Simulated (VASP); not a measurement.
# GaN (P6_3mc) in VASP: single point with r2SCAN

Aim: the single point of GaN with r2SCAN.

Everything below comes from runs of VASP 6.6.1. Logs are shortened: lines on timing, memory, paths and dates and some standing lists are left out, and cuts for length are marked.

## 1. The cell of the first run

Symmetry: P6_3mc, No. 186, hexagonal system. Conventional cell: a = 3.126 Å, b = 3.126 Å, c = 10.349 Å, α = 90.00°, β = 90.00°, γ = 120.00°. Within 2.6 Å of Ga (site symmetry 3m) lie 4 N at 1.95 Å. Within 2.6 Å of Ga (site symmetry 3m) lie 6 N at 1.93 to 2.56 Å. N (site symmetry 3m) has 6 Ga at 1.95 to 2.56 Å within 2.6 Å. N (site symmetry 3m) has 4 Ga at 1.93 to 1.95 Å within 2.6 Å.

## 2. Single point, r2SCAN

Input file POSCAR:

```
GaN
1.0
    3.1259004175      0.0000000000      0.0000000000
   -1.5629502087      2.7071091713      0.0000000000
    0.0000000000      0.0000000000     10.3494839174
Ga N
4 4
Direct
    0.0000000000      0.0000000000      0.2829455737
    0.3333333333      0.6666666667      0.5293819636
    0.6666666667      0.3333333333      0.0293819636
    0.0000000000      0.0000000000      0.7829455737
    0.3333333333      0.6666666667      0.8534713532
    0.0000000000      0.0000000000      0.5942011095
    0.6666666667      0.3333333333      0.3534713532
    0.0000000000      0.0000000000      0.0942011095
```

Input file INCAR.step1:

```
PREC = Accurate ; ENCUT = 520
ISMEAR = 0 ; SIGMA = 0.02
LREAL = False ; LASPH = True
NELM = 80 ; NBANDS = 46
GGA = PE ; ALGO = Normal
EDIFF = 1E-4 ; LWAVE = True
LCHARG = False
```

Input file INCAR.step2:

```
PREC = Accurate ; ENCUT = 520
EDIFF = 1E-7 ; ISMEAR = 0
SIGMA = 0.02 ; LREAL = False
LASPH = True ; NELM = 80
ALGO = Normal ; ISIF = 2
LWAVE = False ; LCHARG = False
METAGGA = R2SCAN ; LMIXTAU = True
NBANDS = 46 ; ISTART = 1
```

Input file KPOINTS:

```
regular mesh
0
Gamma
  12 12 4
```

Potentials or basis: VASP PAW PBE potentials, release 64 (Ga_d, N).

Command:

```
$ cat potpaw_PBE.64/Ga_d/POTCAR potpaw_PBE.64/N/POTCAR > POTCAR
$ cp INCAR.step1 INCAR
$ mpirun -np 1 vasp_std > vasp.out
$ cp INCAR.step2 INCAR
$ mpirun -np 1 vasp_std > vasp.out
```

OUTCAR:

```text
PREC = Accurate
   ENCUT = 520
   EDIFF = 1E-7
   ISMEAR = 0
   LREAL = False
   LASPH = True
   NELM = 80
   ISIF = 2
   METAGGA = R2SCAN
   ISTART = 1

 ion  position               nearest neighbor table
   1  0.000  0.000  0.283-   7 1.95   7 1.95   7 1.95   8 1.95
   2  0.333  0.667  0.529-   6 1.93   6 1.93   6 1.93
   3  0.667  0.333  0.029-   8 1.93   8 1.93   8 1.93
   4  0.000  0.000  0.783-   5 1.95   5 1.95   5 1.95   6 1.95
   5  0.333  0.667  0.853-   4 1.95   4 1.95   4 1.95
   6  0.000  0.000  0.594-   2 1.93   2 1.93   2 1.93   4 1.95
   7  0.667  0.333  0.353-   1 1.95   1 1.95   1 1.95
   8  0.000  0.000  0.094-   3 1.93   3 1.93   3 1.93   1 1.95

  LATTYP: Found a hexagonal cell.
 ALAT       =     3.1259004175
 C/A-ratio  =     3.3108808775

  Lattice vectors:

 A1 = (   3.1259004175,   0.0000000000,   0.0000000000)
 A2 = (  -1.5629502087,   2.7071091713,   0.0000000000)
 A3 = (   0.0000000000,   0.0000000000,  10.3494839174)

Analysis of symmetry for initial positions (statically):
=====================================================================
 Subroutine PRICEL returns:
 Original cell was already a primitive cell.

 Routine SETGRP: Setting up the symmetry group for a
 hexagonal supercell.

 Subroutine GETGRP returns: Found 12 space group operations
 (whereof  6 operations were pure point group operations)
 out of a pool of 24 trial point group operations.

The static configuration has the point symmetry C_3v.
 The point group associated with its full space group is C_6v.

Analysis of symmetry for dynamics (positions and initial velocities):
=====================================================================
 Subroutine PRICEL returns:
 Original cell was already a primitive cell.

 Routine SETGRP: Setting up the symmetry group for a
 hexagonal supercell.

 Subroutine GETGRP returns: Found 12 space group operations
 (whereof  6 operations were pure point group operations)
 out of a pool of 24 trial point group operations.

The dynamic configuration has the point symmetry C_3v.
 The point group associated with its full space group is C_6v.

 Subroutine INISYM returns: Found 12 space group operations
 (whereof  6 operations are pure point group operations),
 and found     1 'primitive' translations

----------------------------------------------------------------------------------------

                                     Primitive cell

  volume of cell :      87.5789

  direct lattice vectors                    reciprocal lattice vectors
     3.125900418  0.000000000  0.000000000     0.319907824  0.184698868  0.000000000
    -1.562950209  2.707109171  0.000000000     0.000000000  0.369397736  0.000000000
     0.000000000  0.000000000 10.349483917     0.000000000  0.000000000  0.096623175

  length of vectors
     3.125900418  3.125900418 10.349483917     0.369397736  0.369397736  0.096623175

  position of ions in fractional coordinates (direct lattice)
     0.000000000  0.000000000  0.282945574
     0.333333333  0.666666667  0.529381964
     0.666666667  0.333333333  0.029381964
     0.000000000  0.000000000  0.782945574
     0.333333333  0.666666667  0.853471353
     0.000000000  0.000000000  0.594201109
     0.666666667  0.333333333  0.353471353
     0.000000000  0.000000000  0.094201109

  ion indices of the primitive-cell ions
   primitive index   ion index
                 1           1
                 2           2
                 3           3
                 4           4
                 5           5
                 6           6
                 7           7
                 8           8

----------------------------------------------------------------------------------------

 KPOINTS: regular mesh

Automatic generation of k-mesh.
 Grid dimensions read from file:
 generate k-points for:   12   12    4

 Generating k-lattice:

  Cartesian coordinates                     Fractional coordinates (reciprocal lattice)
     0.026658985  0.015391572  0.000000000     0.083333333 -0.000000000  0.000000000
     0.000000000  0.030783145  0.000000000     0.000000000  0.083333333  0.000000000
     0.000000000  0.000000000  0.024155794     0.000000000  0.000000000  0.250000000

  Length of vectors
     0.030783145  0.030783145  0.024155794

  Shift w.r.t. Gamma in fractional coordinates (k-lattice)
     0.000000000  0.000000000  0.000000000

 Subroutine IBZKPT returns following result:
 ===========================================

 Found     57 irreducible k-points:

 Following reciprocal coordinates:
            Coordinates               Weight
  0.000000  0.000000  0.000000      1.000000
  0.083333  0.000000  0.000000      6.000000
  0.166667  0.000000  0.000000      6.000000
  0.250000  0.000000  0.000000      6.000000
  0.333333  0.000000  0.000000      6.000000
  0.416667 -0.000000  0.000000      6.000000
[... 16 lines left out ...]
  0.250000  0.000000  0.250000     12.000000
  0.333333  0.000000  0.250000     12.000000
 [... further k-points ...]
   k-points           NKPTS =     57   k-points in BZ     NKDIM =     57   number of bands    NBANDS=     46
   number of dos      NEDOS =    301   number of ions     NIONS =      8
   total plane-waves  NPLWV =  46080
   dimension x,y,z NGX =    24 NGY =   24 NGZ =   80
   dimension x,y,z NGXF=    48 NGYF=   48 NGZF=  160
   ions per type =               4   4
   NGX,Y,Z   is equivalent  to a cutoff of  12.76, 12.76, 12.85 a.u.
   NGXF,Y,Z  is equivalent  to a cutoff of  25.53, 25.53, 25.70 a.u.
 SYSTEM =  unknown system
   PREC   = accura    normal or accurate (medium, high low for compatibility)
   ISTART =      1    job   : 0-new  1-cont  2-samecut
   ICHARG =      0    charge: 1-file 2-atom 10-const
   ISPIN  =      1    spin polarized calculation?
   LNONCOLLINEAR =      F non collinear calculations
   LSORBIT =      F    spin-orbit coupling
   LASPH  =      T    aspherical Exc in radial PAW
   ENCUT  =  520.0 eV  38.22 Ry    6.18 a.u.   5.81  5.81 19.24*2*pi/ulx,y,z
   NELM   =     80;   NELMIN=  2; NELMDL=  0     # of ELM steps
   EDIFF  = 0.1E-06   stopping-criterion for ELM
   LREAL  =      F    real-space projection
   EDIFFG = 0.1E-05   stopping-criterion for IOM
   NSW    =      0    number of steps for IOM
   IBRION =     -1    ionic relax: 0-MD 1-quasi-New 2-CG
   NFREE  =      0    steps in history (QN), initial steepest desc. (CG)
   ISIF   =      2    stress and relaxation
   ISYM   =      2    0-nonsym 1-usesym 2-fastsym
   POTIM  = 0.5000    time-step for ionic-motion
   TEBEG  =    0.0;   TEEND  =   0.0 temperature during run
   PSTRESS=    0.0 pullay stress
   NELECT =      72.0000    total number of electrons
   NUPDOWN=      -1.0000    fix difference up-down
   EMIN   =  10.00;   EMAX   =-10.00  energy-range for DOS
   EFERMI =   0.00;   METHOD = LEGACY
   ISMEAR =     0;   SIGMA  =   0.02  broadening in eV -4-tet -1-fermi 0-gaus
   EFERMI_NEDOS =   21; number of points for ismear=-14 and -15
   IALGO  =     38    algorithm
   IMIX   =      4    mixing-type and parameters
     AMIX     =   0.40;   BMIX     =  1.00
     AMIX_MAG =   1.60;   BMIX_MAG =  1.00
  volume/ion in A,a.u.               =      10.95        73.88
  Fermi-wavevector in a.u.,A,eV,Ry     =   1.533625  2.898131 32.000972  2.352005
  Thomas-Fermi vector in A             =   2.640666
   LORBIT       =      0    0 simple, 1 ext, 2 COOP (PROOUT), +10 PAW based schemes
   METAGGA = R2SCAN    functional components
   LHFCALC =     F    Hartree Fock is set to
   AEXX    =    0.0000 exact exchange contribution
   IVDW    =     0    specifies the selected vdW correction
   LEPSILON=     F    determine dielectric tensor
   LRPA    =     F    only Hartree local field effects (RPA)
 non-spin polarized calculation
 Gauss-broadening in eV      SIGMA  =   0.02
  energy-cutoff  :      520.00
  volume of cell :       87.58
 maximum number of plane-waves:      2376
 NGX is ok and might be reduce to    24

 number of electron      72.0000037 magnetization

 Free energy of the ion-electron system (eV)
  ---------------------------------------------------
  ext. energy  EPLUGINS =         0.00000000
  ---------------------------------------------------
  free energy    TOTEN  =       -85.28381518 eV

  energy without entropy =      -85.28381518  energy(sigma->0) =      -85.28381518

 E-fermi :   5.8994     XC(G=0): -12.9974

 val. band max:        5.7809005821   @ k =   0.0000   0.0000   0.0000
 cond. band min:       7.5439146865   @ k =   0.0000   0.0000   0.0000
 fundamental gap:      1.7630141044
 Fermi energy:         5.8993728329

 k-point     1 :       0.0000    0.0000    0.0000
  band No.  band energies     occupation
      1     -11.4324      2.00000
      2     -10.9864      2.00000
      3     -10.4165      2.00000
      4     -10.0614      2.00000
      5      -8.6402      2.00000
      6      -8.6402      2.00000
[... 38 lines left out ...]
     45      15.7464      0.00000
     46      16.5553      0.00000

 k-point     2 :       0.0833    0.0000    0.0000
  band No.  band energies     occupation
      1     -11.3545      2.00000
      2     -10.9328      2.00000
      3     -10.3670      2.00000
      4     -10.0480      2.00000
      5      -8.6451      2.00000
      6      -8.6407      2.00000
[... 38 lines left out ...]
     45      15.9832      0.00000
     46      16.2647      0.00000

 k-point     3 :       0.1667    0.0000    0.0000
  band No.  band energies     occupation
      1     -11.1415      2.00000
      2     -10.7939      2.00000
      3     -10.2382      2.00000
      4     -10.0146      2.00000
      5      -8.6396      2.00000
      6      -8.6350      2.00000
[... 1018 lines left out ...]
     45      15.7439      0.00000
     46      16.2214      0.00000

 k-point    24 :       0.3333    0.0000    0.2500
  band No.  band energies     occupation
      1     -10.6025      2.00000
      2     -10.5201      2.00000
      3      -9.9347      2.00000
      4      -9.9076      2.00000
      5      -8.6040      2.00000
      6      -8.5952      2.00000
[... 38 lines left out ...]
     45      16.2466      0.00000
     46      16.4475      0.00000

 [... further k-points ...]
[... 5 lines left out ...]
  --------------------------------------------------------------------------------------
  -------------------------------------------------------------------------------------
  Total        0.6998906      0.6998906      0.3758277      0.0000000     -0.0000000      0.0000000
  in kB       12.8038662     12.8038662      6.8754292      0.0000000     -0.0000000      0.0000000
  external PRESSURE =      10.8277205 kB  Pullay stress =       0.0000000 kB

 VOLUME and BASIS-vectors are now :
 -----------------------------------------------------------------------------
  energy-cutoff  :      520.00
  volume of cell :       87.58
      direct lattice vectors                 reciprocal lattice vectors
     3.125900418  0.000000000  0.000000000     0.319907824  0.184698868  0.000000000
    -1.562950209  2.707109171  0.000000000     0.000000000  0.369397736  0.000000000
     0.000000000  0.000000000 10.349483917     0.000000000  0.000000000  0.096623175

 POSITION                                       TOTAL-FORCE (eV/Angst)
 -----------------------------------------------------------------------------------
      0.00000      0.00000      2.92834        -0.000000      0.000000     -0.018719
     -0.00000      1.80474      5.47883        -0.000000     -0.000000     -0.059211
      1.56295      0.90237      0.30409         0.000000     -0.000000     -0.059211
      0.00000      0.00000      8.10308         0.000000     -0.000000     -0.018719
     -0.00000      1.80474      8.83299         0.000000     -0.000000      0.062374
      0.00000      0.00000      6.14967         0.000000     -0.000000      0.015555
      1.56295      0.90237      3.65825         0.000000     -0.000000      0.062374
      0.00000      0.00000      0.97493         0.000000     -0.000000      0.015555
 -----------------------------------------------------------------------------------
    total drift:                               -0.000004     -0.000007      0.012252

  FREE ENERGIE OF THE ION-ELECTRON SYSTEM (eV)
  ---------------------------------------------------
  free  energy   TOTEN  =       -85.2838151833 eV

  energy  without entropy=      -85.2838151833  energy(sigma->0) =      -85.28381518
```

Run time: 8.2 min. Hardware: 1 thread of Intel Xeon Platinum 8488C (Sapphire Rapids), shared host; peak memory 0.32 GiB.

Results:

- Free energy: -85.2838 eV
- Pressure: 1.1 GPa
- Largest force: 0.062 eV/Å
- Band gap on the k mesh: 1.76 eV

Forces in eV/Å, atoms in the order of the input:
```
Ga   0.000  0.000 -0.019
Ga   0.000  0.000 -0.059
Ga   0.000  0.000 -0.059
Ga   0.000  0.000 -0.019
N    0.000  0.000  0.062
N    0.000  0.000  0.016
N    0.000  0.000  0.062
N    0.000  0.000  0.016
```

Stress tensor (GPa, compression positive):
```
1.28 0.00 0.00
0.00 1.28 0.00
0.00 0.00 0.69
```

Caveat: the PAW data sets were made with another functional, which shifts forces and pressure a little.
